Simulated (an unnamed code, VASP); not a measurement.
**Sn2As3: VASP beside the unnamed code**

The input INCAR:

```
SYSTEM = Sn2As3
PREC = Accurate ; ENCUT = 600
EDIFF = 1E-6 ; ISMEAR = 0
SIGMA = 0.1 ; LREAL = .FALSE.
LASPH = .TRUE. ; NELM = 100
ALGO = Normal ; ISIF = 3
LWAVE = .FALSE. ; LCHARG = .FALSE.
GGA = PE ; IBRION = 2
NSW = 90 ; EDIFFG = -0.04
```

KPOINTS

```
regular mesh
0
G
  2 2 6
  0 0 0
```

POSCAR

```
Sn2As3
1.0
    7.9834431081      0.0000000000      0.0000000000
    0.0000000000      7.9834431081      0.0000000000
    0.0000000000      0.0000000000      3.6697632796
Sn As
4 6
Direct
    0.3339955391      0.8339955391      0.0000000000
    0.1660044609      0.3339955391      0.0000000000
    0.6660044609      0.1660044609      0.0000000000
    0.8339955391      0.6660044609      0.0000000000
    0.0000000000      0.0000000000      0.0000000000
    0.5000000000      0.5000000000      0.0000000000
    0.1336430996      0.6336430996      0.5000000000
    0.3663569004      0.1336430996      0.5000000000
    0.8663569004      0.3663569004      0.5000000000
    0.6336430996      0.8663569004      0.5000000000
```

Input for the unnamed code:

```yaml
crystal:
  lattice:
    - [7.9834431081, 0.0, 0.0]
    - [0.0, 7.9834431081, 0.0]
    - [0.0, 0.0, 3.6697632796]
  atoms:
    - { symbol: Sn, position: [0.3339955391, 0.8339955391, 0.0] }
    - { symbol: Sn, position: [0.1660044609, 0.3339955391, 0.0] }
    - { symbol: Sn, position: [0.6660044609, 0.1660044609, 0.0] }
    - { symbol: Sn, position: [0.8339955391, 0.6660044609, 0.0] }
    - { symbol: As, position: [0.0, 0.0, 0.0] }
    - { symbol: As, position: [0.5, 0.5, 0.0] }
    - { symbol: As, position: [0.1336430996, 0.6336430996, 0.5] }
    - { symbol: As, position: [0.3663569004, 0.1336430996, 0.5] }
    - { symbol: As, position: [0.8663569004, 0.3663569004, 0.5] }
    - { symbol: As, position: [0.6336430996, 0.8663569004, 0.5] }
basis:
  ecutwfc: 420
kpoints:
  mp_grid: { grid: [2, 2, 6] }
hamiltonian:
  xc: pbe
scf:
  occupations: { method: gaussian, width: 0.1 }
  lower_state_search: "off"
output:
  forces: true
  stress: true
  eigenvalues: true
relax:
  adjacent_minimum: "off"
  f_tol: 0.04
  max_steps: 70
  cell: { stress_tol: 0.4 }
```

Alike in both runs: task relaxation of cell and atoms; functional PBE; k mesh 2 × 2 × 6; occupations gaussian, width 0.1 eV; no spin polarisation.

|  | VASP | unnamed code |
| --- | --- | --- |
| version | VASP 6.6.1 | unnamed code |
| potentials or method | VASP PAW PBE potentials, release 64 (Sn_d, As) | scalar-relativistic, plane waves, PAW |
| plane-wave cutoff (eV) | 600 | 420 |
| valence electrons in the cell | 86 | 146 |

|  | VASP | unnamed code | unnamed code less VASP |
| --- | --- | --- | --- |
| gap on the k mesh at the Fermi level, each at its own relaxed structure (eV) | none | none | - |
| relaxed volume (Å³/atom) | 23.36 | 23.33 | -0.032 |
| relaxed length of the cell vector where the two differ most in proportion (Å) | 3.725 | 3.736 | +0.0106 |

A gap of «none» marks a metal or a gap that the smearing closes. VASP's potentials hold 86 valence electrons a cell and the unnamed code's 146, so a difference there can come from the potentials and not from the codes.

The k mesh is coarse, so the values compare programs but aren't converged.

Cost of the runs:

- unnamed code: 82 s of wall time on 1 thread of an Arm Neoverse V1, started by `dft run input.yaml --threads 1 --pin off --max-ram 2560MiB --backend cpu --events-out ev --progress --plain --runs-dir out`.

Each run was timed once on a host shared with other jobs, which can slow it. The unnamed code's time covers its whole relaxation, of 4 steps. The unnamed code was a development build.
